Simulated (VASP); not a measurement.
LiBe16 (a cell with a defect): single point with PBE

LiBe16 (a cell with a defect):

```xyz
17
Lattice="-2.2900 -3.9664 0.0000 3.4350 -1.9832 0.0000 0.0000 0.0000 7.1769" Properties=species:S:1:pos:R:3 pbc="T T T"
Be   -0.2694   -3.9775   -0.0560
Be    0.0301   -2.7227    1.7782
Be    0.0675   -4.0678    3.5367
Be    0.0309   -2.7210    5.2940
Be   -1.1705   -2.3595   -0.0464
Be    2.5263   -2.8048    1.7723
Be   -1.0463   -2.0909    3.5380
Be    2.5257   -2.8039    5.3022
Be    0.3338   -1.1914   -0.0571
Be    1.3564   -0.8685    1.7643
Be    1.2777   -2.1435    3.5346
Be    1.3560   -0.8696    5.3014
Be   -0.5058    0.4186   -0.0469
Be    1.2031   -4.6113    1.7824
Be    0.1303   -0.1136    3.5370
Be    1.2035   -4.6135    5.2973
Li    1.3099   -2.7440    7.1250
```

```yaml
Program: VASP 6.6.1
Task: single point
Functional: PBE
Potentials_or_basis: VASP PAW PBE potentials, release 64 (Be, Li_sv)
Cutoff: 520 eV
k_mesh: 4 × 4 × 3
Occupations: gaussian, width 0.1 eV
Spin: no spin polarisation
```

The largest force is 0.014 eV/Å and the band gap on the k mesh is zero (an odd number of electrons rules out a gap without spin polarisation).

Forces in eV/Å, atoms in the order of the input:
```
Be  -0.008 -0.004  0.000
Be   0.001  0.001  0.013
Be   0.002  0.002 -0.003
Be   0.001 -0.004  0.000
Be   0.006 -0.004 -0.012
Be   0.001  0.001  0.000
Be  -0.002 -0.005 -0.001
Be  -0.003  0.004 -0.013
Be  -0.007  0.009  0.004
Be  -0.004  0.000  0.009
Be  -0.002 -0.003  0.001
Be  -0.002  0.003  0.000
Be   0.008  0.005  0.001
Be   0.001 -0.006  0.001
Be  -0.001  0.005 -0.004
Be   0.003 -0.002 -0.004
Li   0.005 -0.002  0.007
```

Levels at points of the mesh, in eV from the Fermi level:
| k point | band 14 | band 15 | band 16 | band 17 | band 18 | band 19 | band 20 | band 21 |
| --- | --- | --- | --- | --- | --- | --- | --- | --- |
| (0.00, 0.00, 0.00) | -3.35 | -3.33 | -1.38 | 0.06 | 0.29 | 0.50 | 0.94 | 1.24 |
| (0.50, 0.00, 0.00) | -2.32 | -2.22 | -1.84 | -1.55 | -0.11 | 0.24 | 0.26 | 0.68 |
| (0.00, 0.50, 0.00) | -3.52 | -3.10 | -2.62 | -2.39 | -0.50 | 0.65 | 1.18 | 1.24 |
| (0.50, 0.50, 0.00) | -1.24 | -1.13 | -0.63 | -0.07 | 0.14 | 0.49 | 0.53 | 1.29 |

Run time: 94 s on 1 thread of Intel(R) Xeon(R) 6975P-C (Granite Rapids), with other jobs on the host, peak memory 0.25 GiB.

Caveat: the k points lie up to 0.40 Å⁻¹ apart, too coarse for converged energies and pressures of a metal.
